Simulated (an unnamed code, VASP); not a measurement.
# One calculation of Sn3IrO8, two programs

INCAR

```
ALGO = Normal
EDIFF = 1E-6
ENCUT = 700
GGA = PS
GGA_COMPAT = False
ISIF = 2
ISMEAR = 0
ISPIN = 2
LASPH = True
LCHARG = False
LMAXMIX = 4
LORBIT = 11
LREAL = False
LWAVE = False
MAGMOM = 5 0 0 0 0 0 0 0 0 0 0 0
NBANDS = 70
NELM = 200
PREC = Accurate
SIGMA = 0.05
```

File KPOINTS:

```
k-points
0
Gamma
  4 4 3
```

Contents of POSCAR:

```
Sn3IrO8
1.0
    4.7373500000      0.0000000000      0.0000000000
    0.0000000000      4.7373500000      0.0000000000
    0.0000000000      0.0000000000      6.3728000000
Ir Sn O
1 3 8
Direct
    1.0000000000      1.0000000000      0.0000000000
    1.0000000000      1.0000000000      0.5000000000
    0.5000000000      0.5000000000      0.2480852912
    0.5000000000      0.5000000000      0.7519147088
    0.2968981925      0.2968981925      0.0000000000
    0.3076883062      0.3076883062      0.5000000000
    0.1906566102      0.8093433898      0.2437520800
    0.1906566102      0.8093433898      0.7562479200
    0.7031018075      0.7031018075      0.0000000000
    0.6923116938      0.6923116938      0.5000000000
    0.8093433898      0.1906566102      0.2437520800
    0.8093433898      0.1906566102      0.7562479200
```

Input for the unnamed code:

```yaml
crystal:
  lattice:
    - [4.73735, 0.0, 0.0]
    - [0.0, 4.73735, 0.0]
    - [0.0, 0.0, 6.3728]
  atoms:
    - { symbol: Ir, position: [1.0, 1.0, 0.0], spin: 5.0 }
    - { symbol: Sn, position: [1.0, 1.0, 0.5] }
    - { symbol: Sn, position: [0.5, 0.5, 0.2480852912] }
    - { symbol: Sn, position: [0.5, 0.5, 0.7519147088] }
    - { symbol: O, position: [0.2968981925, 0.2968981925, 0.0] }
    - { symbol: O, position: [0.3076883062, 0.3076883062, 0.5] }
    - { symbol: O, position: [0.1906566102, 0.8093433898, 0.24375208] }
    - { symbol: O, position: [0.1906566102, 0.8093433898, 0.75624792] }
    - { symbol: O, position: [0.7031018075, 0.7031018075, 0.0] }
    - { symbol: O, position: [0.6923116938, 0.6923116938, 0.5] }
    - { symbol: O, position: [0.8093433898, 0.1906566102, 0.24375208] }
    - { symbol: O, position: [0.8093433898, 0.1906566102, 0.75624792] }
basis:
  ecutwfc: 420
  ecutrho_ratio: 4
kpoints:
  mp_grid: { grid: [4, 4, 3] }
hamiltonian:
  xc: pbesol
scf:
  occupations: { method: gaussian, width: 0.05 }
output:
  forces: true
  stress: true
  eigenvalues: true
  populations: true
  hubbard: { sites: [{ site: 0, l: d }] }
  write_density: true
  write_potential: true
  elf: true
  volumetric_format: npy
magnetization:
  spin_polarized: true
```

Alike in both runs: task single point; functional PBEsol; k mesh 4 × 4 × 3; occupations gaussian, width 0.05 eV; collinear spin.

|  | VASP | unnamed code |
| --- | --- | --- |
| version | VASP 6.6.1 | unnamed code |
| potentials or method | VASP PAW PBE potentials, release 64 (Ir_sv_GW, Sn_d, O) | scalar-relativistic, plane waves, PAW |
| plane-wave cutoff (eV) | 700 | 420 |
| valence electrons in the cell | 107 | 107 |

```csv
,VASP,unnamed code,unnamed code less VASP
gap on the k mesh at the Fermi level (eV),none,none,-
pressure (GPa),-0.9,-1.2,-0.28
"traceless stress, the component that is largest in VASP (GPa)",2.62,2.44,-0.184
rms of the force components (eV/Å),0.071,0.063,-0.0081
net moment per atom (μB),0.08,0.08,0.000
size of the moment on the site where the two differ most (μB),0.62,0.43,-0.189
```

VASP's potentials were made for PBE, not for PBEsol. Site moments also hang on the region over which each program counts them. Atom by atom the forces differ by 0.013 eV/Å (rms over components). A gap of «none» marks a metal or a gap that the smearing closes. The functional is the same, so the differences come from potentials, cutoffs and numerics. The unnamed code's warnings: given moment on shells.

Spin-orbit coupling is off throughout.

Run times:

- unnamed code: 5.7 s of wall time on 8 threads of an Arm Neoverse V2, started by `dft run input.yaml --threads 8 --pin off --max-ram 16384MiB --backend cpu --events-out ev --progress --plain --runs-dir out`.

Each run was timed once on a host shared with other jobs, which can slow it. A run may also have computed things that aren't shown. The unnamed code was a development build. These times show the scale of the cost.
